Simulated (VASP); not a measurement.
# Sb in VASP: single point with LDA

Aim: the single point of Sb with LDA.

All numbers are computed with VASP 6.6.1; they aren't measurements. Logs are shortened: lines on timing, memory, paths and dates and some standing lists are left out, and cuts for length are marked.

## (1) The cell of the first run

The cell holds a sheet with vacuum, 2 atoms: a = 4.080 Å, b = 4.080 Å, c = 15.650 Å, α = 90.00°, β = 90.00°, γ = 120.00°.

## (2) Single point, LDA

File INCAR:

```
ALGO     = Normal         # electronic algorithm
DIPOL    = 0.5 0.5 0.500
EDIFF    = 1E-6           # SCF threshold, eV
ENCUT    = 400            # plane-wave cutoff, eV
GGA      = CA             # functional
GGA_COMPAT= F            
IDIPOL   = 3            
ISIF     = 2              # what is computed and relaxed
ISMEAR   = 0              # smearing method
LASPH    = T              # aspherical terms in the spheres
LCHARG   = F              # write CHGCAR
LDIPOL   = T            
LREAL    = F              # projectors in reciprocal space
LWAVE    = F              # write WAVECAR
NBANDS   = 12             # bands
NELM     = 120            # most SCF steps
NELMDL   = -8           
PREC     = Accurate       # precision mode
SIGMA    = 0.03           # smearing width, eV
```

File KPOINTS:

```
k-points
0
Gamma
  12 12 1
```

File POSCAR:

```
Sb
1.0
    4.0800000000      0.0000000000      0.0000000000
   -2.0400000000      3.5333836474      0.0000000000
    0.0000000000      0.0000000000     15.6500000000
Sb
2
Direct
    0.3333330000      0.6666670000      0.4472843450
    0.6666670000      0.3333330000      0.5527156550
```

Potentials or basis: VASP PAW LDA potentials, release 64 (Sb).

On the command line:

```sh
cat potpaw_LDA.64/Sb/POTCAR > POTCAR
mpirun -np 1 vasp_std > vasp.out
```

OUTCAR:

```text
EDIFF = 1E-6
   ENCUT = 400
   GGA = CA
   ISIF = 2
   ISMEAR = 0
   LASPH = T
   LREAL = F
   NELM = 120
   NELMDL = -8
   PREC = Accurate

 ion  position               nearest neighbor table
   1  0.333  0.667  0.447-   2 2.88   2 2.88   2 2.88
   2  0.667  0.333  0.553-   1 2.88   1 2.88   1 2.88

  LATTYP: Found a hexagonal cell.
 ALAT       =     4.0800000000
 C/A-ratio  =     3.8357843137

  Lattice vectors:

 A1 = (   4.0800000000,   0.0000000000,   0.0000000000)
 A2 = (  -2.0400000000,   3.5333836474,   0.0000000000)
 A3 = (   0.0000000000,   0.0000000000,  15.6500000000)

Analysis of symmetry for initial positions (statically):
=====================================================================
 Subroutine PRICEL returns:
 Original cell was already a primitive cell.

 Routine SETGRP: Setting up the symmetry group for a
 hexagonal supercell.

 Subroutine GETGRP returns: Found 12 space group operations
 (whereof 12 operations were pure point group operations)
 out of a pool of 24 trial point group operations.

The static configuration has the point symmetry D_3d.

Analysis of symmetry for dynamics (positions and initial velocities):
=====================================================================
 Subroutine PRICEL returns:
 Original cell was already a primitive cell.

 Routine SETGRP: Setting up the symmetry group for a
 hexagonal supercell.

 Subroutine GETGRP returns: Found 12 space group operations
 (whereof 12 operations were pure point group operations)
 out of a pool of 24 trial point group operations.

The dynamic configuration has the point symmetry D_3d.

 Subroutine INISYM returns: Found 12 space group operations
 (whereof 12 operations are pure point group operations),
 and found     1 'primitive' translations

----------------------------------------------------------------------------------------

                                     Primitive cell

  volume of cell :     225.6136

  direct lattice vectors                    reciprocal lattice vectors
     4.080000000  0.000000000  0.000000000     0.245098039  0.141507419  0.000000000
    -2.040000000  3.533383647  0.000000000     0.000000000  0.283014838  0.000000000
     0.000000000  0.000000000 15.650000000     0.000000000  0.000000000  0.063897764

  length of vectors
     4.080000000  4.080000000 15.650000000     0.283014838  0.283014838  0.063897764

  position of ions in fractional coordinates (direct lattice)
     0.333333000  0.666667000  0.447284345
     0.666667000  0.333333000  0.552715655

  ion indices of the primitive-cell ions
   primitive index   ion index
                 1           1
                 2           2
[... 85 lines left out ...]
     AMIX     =   0.40;   BMIX     =  1.00
     AMIX_MAG =   1.60;   BMIX_MAG =  1.00
  volume/ion in A,a.u.               =     112.81       761.26
  Fermi-wavevector in a.u.,A,eV,Ry     =   0.579366  1.094843  4.567000  0.335665
  Thomas-Fermi vector in A             =   1.623044
   LORBIT       =      0    0 simple, 1 ext, 2 COOP (PROOUT), +10 PAW based schemes
   GGA     = CA    functional components
   LHFCALC =     F    Hartree Fock is set to
   AEXX    =    0.0000 exact exchange contribution
   IVDW    =     0    specifies the selected vdW correction
   LEPSILON=     F    determine dielectric tensor
   LRPA    =     F    only Hartree local field effects (RPA)
 non-spin polarized calculation
 Gauss-broadening in eV      SIGMA  =   0.03
  energy-cutoff  :      400.00
  volume of cell :      225.61
 maximum number of plane-waves:      4137
 NGX is ok and might be reduce to    28

 dipolmoment           0.000000      0.000000     -0.000000 electrons x Angstroem

 number of electron      10.0000001 magnetization

 dipolmoment           0.000000      0.000000      0.000000 electrons x Angstroem

 Free energy of the ion-electron system (eV)
  ---------------------------------------------------
  ext. energy  EPLUGINS =         0.00000000
  ---------------------------------------------------
  free energy    TOTEN  =        -9.11208379 eV

  energy without entropy =       -9.11208379  energy(sigma->0) =       -9.11208379

 E-fermi :  -1.7644     XC(G=0):  -3.5365

 val. band max:       -1.9209235326   @ k =   0.0000   0.0000   0.0000
 cond. band min:      -0.7723347236   @ k =   0.3333   0.0000   0.0000
 fundamental gap:      1.1485888090
 Fermi energy:        -1.7643679894

 k-point     1 :       0.0000    0.0000    0.0000
  band No.  band energies     occupation
      1     -13.3980      2.00000
      2      -8.3757      2.00000
      3      -2.6528      2.00000
      4      -1.9210      2.00000
      5      -1.9209      2.00000
      6      -0.3975      0.00000
      7       0.8463      0.00000
      8       0.8463      0.00000
      9       2.5471      0.00000
     10       2.7048      0.00000
     11       4.1603      0.00000
     12       5.0666      0.00000
[... 256 lines left out ...]
 k-point    19 :       0.3333    0.3333    0.0000
  band No.  band energies     occupation
      1     -10.5280      2.00000
      2     -10.5279      2.00000
      3      -5.5643      2.00000
      4      -3.7983      2.00000
      5      -3.7983      2.00000
      6      -0.5872      0.00000
      7       1.5563      0.00000
      8       1.5563      0.00000
      9       4.5619      0.00000
     10       5.3340      0.00000
     11       5.3340      0.00000
     12       5.7816      0.00000

------------------------ aborting loop because EDIFF is reached ----------------------------------------

 vacuum level on the upper side and lower side of the slab       (xc-potential included)        -0.118        -0.118

  FORCE on cell =-STRESS in cart. coord.  units (eV):
  Direction    XX          YY          ZZ          XY          YZ          ZX
  --------------------------------------------------------------------------------------
  -------------------------------------------------------------------------------------
  Total       -0.9280317     -0.9280317     -0.5763934      0.0000000      0.0000000      0.0000000
  in kB       -6.5903442     -6.5903442     -4.0932122      0.0000000      0.0000000      0.0000000
  external PRESSURE =      -5.7579669 kB  Pullay stress =       0.0000000 kB

 VOLUME and BASIS-vectors are now :
 -----------------------------------------------------------------------------
  energy-cutoff  :      400.00
  volume of cell :      225.61
      direct lattice vectors                 reciprocal lattice vectors
     4.080000000  0.000000000  0.000000000     0.245098039  0.141507419  0.000000000
    -2.040000000  3.533383647  0.000000000     0.000000000  0.283014838  0.000000000
     0.000000000  0.000000000 15.650000000     0.000000000  0.000000000  0.063897764

 POSITION                                       TOTAL-FORCE (eV/Angst)
 -----------------------------------------------------------------------------------
     -0.00000      2.35559      7.00000         0.000000     -0.000000      0.346270
      2.04000      1.17779      8.65000        -0.000000      0.000000     -0.346270
 -----------------------------------------------------------------------------------
    total drift:                                0.000000     -0.000000      0.000000

  FREE ENERGIE OF THE ION-ELECTRON SYSTEM (eV)
  ---------------------------------------------------
  free  energy   TOTEN  =        -9.1120837895 eV

  energy  without entropy=       -9.1120837895  energy(sigma->0) =       -9.11208379

 vacuum level on the upper side and lower side of the slab         2.975         2.975
```

OSZICAR:

```text
N       E                     dE             d eps       ncg     rms          rms(c)
DAV:   1     0.462538915041E+02    0.46254E+02   -0.25188E+03   456   0.451E+02
DAV:   2    -0.508169398607E+01   -0.51336E+02   -0.47622E+02   676   0.853E+01
DAV:   3    -0.909158910246E+01   -0.40099E+01   -0.39967E+01   616   0.296E+01
[... 12 lines left out ...]
DAV:  16    -0.911200799925E+01   -0.62245E-04   -0.15343E-06   584   0.431E-03    0.155E-03
DAV:  17    -0.911205964924E+01   -0.51650E-04   -0.22291E-06   552   0.448E-03    0.809E-04
DAV:  18    -0.911208189286E+01   -0.22244E-04   -0.12779E-06   536   0.266E-03    0.272E-04
DAV:  19    -0.911208333638E+01   -0.14435E-05   -0.52618E-08   512   0.549E-04    0.110E-04
DAV:  20    -0.911208378948E+01   -0.45310E-06   -0.22278E-08   424   0.333E-04
   1 F= -.91120838E+01 E0= -.91120838E+01  d E =-.347670E-15
```

It took 42 s on 1 thread of Intel Xeon (Emerald Rapids), shared host; peak memory 0.21 GiB.

Results:

| Property | Result |
| --- | --- |
| Free energy | -9.1121 eV |
| Largest force | 0.346 eV/Å |
| Band gap on the k mesh | 1.15 eV (least direct gap 1.52 eV) |

Forces on the atoms (eV/Å):
```
Sb   0.000  0.000  0.346
Sb   0.000  0.000 -0.346
```

Levels at points of the mesh, in eV from the valence-band top:
```
           k point  band 3  band 4  band 5  band 6  band 7  band 8
(0.00, 0.00, 0.00)   -0.73    0.00    0.00    1.52    2.77    2.77
(0.50, 0.00, 0.00)   -3.06   -1.60   -1.57    1.54    2.30    3.49
```

Caveat: spin-orbit coupling is left out, which moves the levels of the heavy elements.
